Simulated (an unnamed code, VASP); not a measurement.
## One calculation of Ga, two programs

```
Ga
1.0
    -2.66078    2.45821    1.47037
     2.45821   -2.66078    1.47037
     3.13858    3.13858   -1.84138
Ga
2
Cartesian
  0.5335 5.5411 -0.3710
  0.1326 2.8035 0.5497
```

Alike in both runs: task single point; functional RPBE; k mesh 15 × 15 × 9; occupations fermi-dirac, width 0.1 eV; no spin polarisation.

|  | VASP | unnamed code |
| --- | --- | --- |
| version | VASP 6.6.1 | unnamed code |
| potentials or method | VASP PAW PBE potentials, release 64 (Ga_d) | plane waves (420 eV) with PAW, scalar-relativistic |
| plane-wave cutoff (eV) | 520 | 420 |
| valence electrons in the cell | 26 | 26 |

```tsv
	VASP	unnamed code	unnamed code less VASP
pressure (GPa)	-3.3	-3.4	-0.08
traceless stress, the component that is largest in VASP (GPa)	-0.28	-0.28	0.000
```

VASP's potentials were made for PBE, not for RPBE.

Run times:

- unnamed code: 8.5 s of wall time on 2 threads of an Intel Xeon Platinum 8375C (Ice Lake).

Each run was timed once on a host shared with other jobs, which can slow it. A run may also have computed things that aren't shown. The unnamed code was a development build. These times show the scale of the cost.
